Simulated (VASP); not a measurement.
# GaN in VASP: single point with HSE06

Aim: the single point of GaN with HSE06.

Program: VASP 6.6.1. These are calculated values, not measurements. Logs are shortened: lines on timing, memory, paths and dates and some standing lists are left out, and cuts for length are marked.

## 1. The cell of the first run

The cell holds a slab with vacuum, 2 atoms: a = 3.259 Å, b = 3.259 Å, c = 21.320 Å, α = 90.00°, β = 90.00°, γ = 120.00°.

## 2. Single point, HSE06

Input file POSCAR:

```
GaN
1.0
    3.2591236562      0.0000000000      0.0000000000
   -1.6295618281      2.8224838803      0.0000000000
    0.0000000000      0.0000000000     21.3200000000
Ga N
1 1
Direct
    0.3333333333      0.6666666667      0.6410925057
    0.0000000000      0.0000000000      0.6432772471
```

Input file INCAR.step1:

```
  PREC = Accurate
  ENCUT = 520
  EDIFF = 1E-5
  ISMEAR = 0
  SIGMA = 0.04
  LREAL = F
  LASPH = T
  NELM = 120
  ALGO = Normal
  ISIF = 2
  LWAVE = T
  LCHARG = F
  LDIPOL = T
  IDIPOL = 3
  DIPOL = 0.5 0.5 0.642
  NBANDS = 16
  GGA = PE
  GGA_COMPAT = F
  NELMDL = -8
```

Input file INCAR.step2:

```
  PREC = Accurate
  ENCUT = 520
  EDIFF = 1E-6
  ISMEAR = 0
  SIGMA = 0.04
  LREAL = F
  LASPH = T
  NELM = 120
  ALGO = Normal
  ISIF = 2
  LWAVE = F
  LCHARG = F
  LDIPOL = T
  IDIPOL = 3
  DIPOL = 0.5 0.5 0.642
  GGA = PE
  LHFCALC = T
  HFSCREEN = 0.2079
  PRECFOCK = Normal
  NBANDS = 16
  ISTART = 1
  GGA_COMPAT = F
```

Input file KPOINTS:

```
Automatic mesh
0
Gamma
  6 6 1
```

Potentials or basis: VASP PAW PBE potentials, release 64 (Ga_d, N).

Command:

```sh
$ cat potpaw_PBE.64/Ga_d/POTCAR potpaw_PBE.64/N/POTCAR > POTCAR
$ cp INCAR.step1 INCAR
$ mpirun -np 1 vasp_std > vasp.out
$ cp INCAR.step2 INCAR
$ mpirun -np 1 vasp_std > vasp.out
```

OUTCAR:

```text
PREC = Accurate
   ENCUT = 520
   EDIFF = 1E-6
   ISMEAR = 0
   LREAL = F
   LASPH = T
   NELM = 120
   ISIF = 2
   GGA = PE
   LHFCALC = T
   HFSCREEN = 0.2079
   PRECFOCK = Normal
   ISTART = 1

 ion  position               nearest neighbor table
   1  0.333  0.667  0.641-   2 1.88   2 1.88   2 1.88
   2  0.000  0.000  0.643-   1 1.88   1 1.88   1 1.88

  LATTYP: Found a hexagonal cell.
 ALAT       =     3.2591236562
 C/A-ratio  =     6.5416358043

  Lattice vectors:

 A1 = (   3.2591236562,   0.0000000000,   0.0000000000)
 A2 = (  -1.6295618281,   2.8224838803,   0.0000000000)
 A3 = (   0.0000000000,   0.0000000000,  21.3200000000)

Analysis of symmetry for initial positions (statically):
=====================================================================
 Subroutine PRICEL returns:
 Original cell was already a primitive cell.

 Routine SETGRP: Setting up the symmetry group for a
 hexagonal supercell.

 Subroutine GETGRP returns: Found  6 space group operations
 (whereof  6 operations were pure point group operations)
 out of a pool of 24 trial point group operations.

The static configuration has the point symmetry C_3v.

Analysis of symmetry for dynamics (positions and initial velocities):
=====================================================================
 Subroutine PRICEL returns:
 Original cell was already a primitive cell.

 Routine SETGRP: Setting up the symmetry group for a
 hexagonal supercell.

 Subroutine GETGRP returns: Found  6 space group operations
 (whereof  6 operations were pure point group operations)
 out of a pool of 24 trial point group operations.

The dynamic configuration has the point symmetry C_3v.

 Subroutine INISYM returns: Found  6 space group operations
 (whereof  6 operations are pure point group operations),
 and found     1 'primitive' translations

----------------------------------------------------------------------------------------

                                     Primitive cell

  volume of cell :     196.1189

  direct lattice vectors                    reciprocal lattice vectors
     3.259123656  0.000000000  0.000000000     0.306830948  0.177148930  0.000000000
    -1.629561828  2.822483880  0.000000000     0.000000000  0.354297860  0.000000000
     0.000000000  0.000000000 21.320000000     0.000000000  0.000000000  0.046904315

  length of vectors
     3.259123656  3.259123656 21.320000000     0.354297860  0.354297860  0.046904315

  position of ions in fractional coordinates (direct lattice)
     0.333333333  0.666666667  0.641092506
     0.000000000  0.000000000  0.643277247

  ion indices of the primitive-cell ions
   primitive index   ion index
                 1           1
                 2           2

----------------------------------------------------------------------------------------

 KPOINTS: Automatic mesh

Automatic generation of k-mesh.
 Grid dimensions read from file:
 generate k-points for:    6    6    1

 Generating k-lattice:

  Cartesian coordinates                     Fractional coordinates (reciprocal lattice)
     0.051138491  0.029524822  0.000000000     0.166666667  0.000000000  0.000000000
     0.000000000  0.059049643  0.000000000     0.000000000  0.166666667  0.000000000
     0.000000000  0.000000000  0.046904315     0.000000000  0.000000000  1.000000000

  Length of vectors
     0.059049643  0.059049643  0.046904315

  Shift w.r.t. Gamma in fractional coordinates (k-lattice)
     0.000000000  0.000000000  0.000000000

 Subroutine IBZKPT returns following result:
 ===========================================

 Found      7 irreducible k-points:

 Following reciprocal coordinates:
            Coordinates               Weight
  0.000000  0.000000  0.000000      1.000000
  0.166667 -0.000000  0.000000      6.000000
  0.333333  0.000000  0.000000      6.000000
  0.500000  0.000000  0.000000      3.000000
  0.166667  0.166667  0.000000      6.000000
  0.333333  0.166667  0.000000     12.000000
  0.333333  0.333333  0.000000      2.000000
   k-points           NKPTS =      7   k-points in BZ     NKDIM =     36   number of bands    NBANDS=     16
   number of dos      NEDOS =    301   number of ions     NIONS =      2
   total plane-waves  NPLWV =  92160
   dimension x,y,z NGX =    24 NGY =   24 NGZ =  160
   dimension x,y,z NGXF=    48 NGYF=   48 NGZF=  320
   ions per type =               1   1
   NGX,Y,Z   is equivalent  to a cutoff of  12.24, 12.24, 12.48 a.u.
   NGXF,Y,Z  is equivalent  to a cutoff of  24.48, 24.48, 24.95 a.u.
 SYSTEM =  unknown system
   PREC   = accura    normal or accurate (medium, high low for compatibility)
   ISTART =      1    job   : 0-new  1-cont  2-samecut
   ICHARG =      0    charge: 1-file 2-atom 10-const
   ISPIN  =      1    spin polarized calculation?
   LNONCOLLINEAR =      F non collinear calculations
   LSORBIT =      F    spin-orbit coupling
   LASPH  =      T    aspherical Exc in radial PAW
   ENCUT  =  520.0 eV  38.22 Ry    6.18 a.u.   6.06  6.06 39.64*2*pi/ulx,y,z
   NELM   =    120;   NELMIN=  2; NELMDL=  0     # of ELM steps
   EDIFF  = 0.1E-05   stopping-criterion for ELM
   LREAL  =      F    real-space projection
   EDIFFG = 0.1E-04   stopping-criterion for IOM
   NSW    =      0    number of steps for IOM
   IBRION =     -1    ionic relax: 0-MD 1-quasi-New 2-CG
   NFREE  =      0    steps in history (QN), initial steepest desc. (CG)
   ISIF   =      2    stress and relaxation
   ISYM   =      3    0-nonsym 1-usesym 2-fastsym
   POTIM  = 0.5000    time-step for ionic-motion
   TEBEG  =    0.0;   TEEND  =   0.0 temperature during run
   PSTRESS=    0.0 pullay stress
   NELECT =      18.0000    total number of electrons
   NUPDOWN=      -1.0000    fix difference up-down
   EMIN   =  10.00;   EMAX   =-10.00  energy-range for DOS
   EFERMI =   0.00;   METHOD = LEGACY
   ISMEAR =     0;   SIGMA  =   0.04  broadening in eV -4-tet -1-fermi 0-gaus
   EFERMI_NEDOS =   21; number of points for ismear=-14 and -15
   IALGO  =     38    algorithm
   IMIX   =      1    mixing-type and parameters
     AMIX     =   0.40;   BMIX     =  1.00
     AMIX_MAG =   1.60;   BMIX_MAG =  1.00
  volume/ion in A,a.u.               =      98.06       661.74
  Fermi-wavevector in a.u.,A,eV,Ry     =   0.738458  1.395483  7.419533  0.545320
  Thomas-Fermi vector in A             =   1.832385
   LORBIT       =      0    0 simple, 1 ext, 2 COOP (PROOUT), +10 PAW based schemes
   GGA     = PE    functional components
   LHFCALC =     T    Hartree Fock is set to
   PRECFOCK=normal    Normal, Fast or Accurate (Low or Medium for compatibility)
   ENCUT4O =  -1.0   cutoff for four orbital integrals eV
   NKREDX  =     1    reduce k-point grid by
   NKREDY  =     1    reduce k-point grid by
   NKREDZ  =     1    reduce k-point grid by
   AEXX    =    0.2500 exact exchange contribution
   HFSCREEN=    0.2079 screening length (either q_TF or 0.3 A-1)
   HFSCREENC=   0.2079 screening length for correlation (either q_TF or 0.3 A-1)
   ENCUTFOCK=  -1.0 apply spherical cutoff to Coloumb kernel
   IVDW    =     0    specifies the selected vdW correction
   LEPSILON=     F    determine dielectric tensor
   LRPA    =     F    only Hartree local field effects (RPA)
 non-spin polarized calculation
 Gauss-broadening in eV      SIGMA  =   0.04
  energy-cutoff  :      520.00
  volume of cell :      196.12
 maximum number of plane-waves:      5358
  NGX = 20; NGY = 20; NGZ =126

 number of electron      18.0000002 magnetization

 dipolmoment           0.000000      0.000000      0.013557 electrons x Angstroem

 Free energy of the ion-electron system (eV)
  ---------------------------------------------------
  ext. energy  EPLUGINS =         0.00000000
  ---------------------------------------------------
  free energy    TOTEN  =       -13.88698769 eV

  energy without entropy =      -13.88698769  energy(sigma->0) =      -13.88698769

 E-fermi :  -4.6194     XC(G=0):  -1.9581

 val. band max:       -4.8735523413   @ k =   0.3333   0.3333   0.0000
 cond. band min:      -1.7254558685   @ k =   0.0000   0.0000   0.0000
 fundamental gap:      3.1480964728
 Fermi energy:        -4.6194003556

 k-point     1 :       0.0000    0.0000    0.0000
  band No.  band energies     occupation
      1     -21.6629      2.00000
      2     -20.3654      2.00000
      3     -20.3654      2.00000
      4     -20.2290      2.00000
      5     -20.2290      2.00000
      6     -19.1360      2.00000
[... 8 lines left out ...]
     15       2.7462      0.00000
     16       3.2801      0.00000

 k-point     2 :       0.1667   -0.0000    0.0000
  band No.  band energies     occupation
      1     -21.5261      2.00000
      2     -20.3813      2.00000
      3     -20.3067      2.00000
      4     -20.2533      2.00000
      5     -20.2320      2.00000
      6     -18.9151      2.00000
[... 8 lines left out ...]
     15       3.3481      0.00000
     16       3.5407      0.00000

 k-point     3 :       0.3333    0.0000    0.0000
  band No.  band energies     occupation
      1     -21.3256      2.00000
      2     -20.3710      2.00000
      3     -20.3001      2.00000
      4     -20.2422      2.00000
      5     -20.1809      2.00000
      6     -18.2574      2.00000
[... 8 lines left out ...]
     15       4.3788      0.00000
     16       4.4887      0.00000

 k-point     4 :       0.5000    0.0000    0.0000
  band No.  band energies     occupation
      1     -21.2664      2.00000
      2     -20.3481      2.00000
      3     -20.3213      2.00000
      4     -20.2450      2.00000
      5     -20.1180      2.00000
      6     -17.7396      2.00000
[... 8 lines left out ...]
     15       5.5462      0.00000
     16       5.7923      0.00000

 k-point     5 :       0.1667    0.1667    0.0000
  band No.  band energies     occupation
      1     -21.3587      2.00000
      2     -20.3950      2.00000
      3     -20.2851      2.00000
      4     -20.2451      2.00000
      5     -20.2088      2.00000
      6     -18.4539      2.00000
[... 8 lines left out ...]
     15       4.0844      0.00000
     16       4.4381      0.00000

 k-point     6 :       0.3333    0.1667    0.0000
  band No.  band energies     occupation
      1     -21.2402      2.00000
      2     -20.3814      2.00000
      3     -20.3131      2.00000
      4     -20.2552      2.00000
      5     -20.1331      2.00000
      6     -17.7378      2.00000
[... 8 lines left out ...]
     15       5.4803      0.00000
     16       5.5835      0.00000

 k-point     7 :       0.3333    0.3333    0.0000
  band No.  band energies     occupation
      1     -21.1875      2.00000
      2     -20.3984      2.00000
      3     -20.3101      2.00000
      4     -20.2715      2.00000
      5     -20.1263      2.00000
      6     -17.4088      2.00000
[... 8 lines left out ...]
     15       6.9205      0.00000
     16       6.9436      0.00000

------------------------ aborting loop because EDIFF is reached ----------------------------------------

 vacuum level on the upper side and lower side of the slab       (xc-potential included)        -0.169        -0.440

  FORCE on cell =-STRESS in cart. coord.  units (eV):
  Direction    XX          YY          ZZ          XY          YZ          ZX
  --------------------------------------------------------------------------------------
  -------------------------------------------------------------------------------------
  Total       -2.7261680     -2.7261680      0.0184243      0.0000000      0.0000000      0.0000000
  in kB      -22.2712037    -22.2712037      0.1505162      0.0000000      0.0000000      0.0000000
  external PRESSURE =     -14.7972971 kB  Pullay stress =       0.0000000 kB

 VOLUME and BASIS-vectors are now :
 -----------------------------------------------------------------------------
  energy-cutoff  :      520.00
  volume of cell :      196.12
      direct lattice vectors                 reciprocal lattice vectors
     3.259123656  0.000000000  0.000000000     0.306830948  0.177148930  0.000000000
    -1.629561828  2.822483880  0.000000000     0.000000000  0.354297860  0.000000000
     0.000000000  0.000000000 21.320000000     0.000000000  0.000000000  0.046904315

 POSITION                                       TOTAL-FORCE (eV/Angst)
 -----------------------------------------------------------------------------------
     -0.00000      1.88166     13.66809        -0.000000      0.000000      0.239288
      0.00000      0.00000     13.71467         0.000000     -0.000000     -0.239288
 -----------------------------------------------------------------------------------
    total drift:                                0.000000      0.000001     -0.000634

  FREE ENERGIE OF THE ION-ELECTRON SYSTEM (eV)
  ---------------------------------------------------
  free  energy   TOTEN  =       -13.8869876873 eV

  energy  without entropy=      -13.8869876873  energy(sigma->0) =      -13.88698769

 vacuum level on the upper side and lower side of the slab         1.023         0.744
```

Run time: 22 min. Hardware: 1 thread of Oxide Virtual Turin-like, shared host; peak memory 0.4 GiB.

Results:

- Free energy: -13.8870 eV
- Largest force: 0.239 eV/Å
- Band gap on the k mesh: 3.15 eV (least direct gap 3.49 eV)

Forces on the atoms (eV/Å):
```
Ga   0.000  0.000  0.239
N    0.000  0.000 -0.239
```

Levels at points of the mesh, in eV from the valence-band top:
| k point | band 7 | band 8 | band 9 | band 10 | band 11 | band 12 |
| --- | --- | --- | --- | --- | --- | --- |
| (0.00, 0.00, 0.00) | -2.60 | -0.34 | -0.34 | 3.15 | 5.43 | 5.75 |
| (0.50, 0.00, 0.00) | -6.29 | -2.11 | -0.34 | 5.86 | 6.38 | 9.31 |

Caveat: the PAW data sets were made with another functional, which shifts forces and pressure a little.
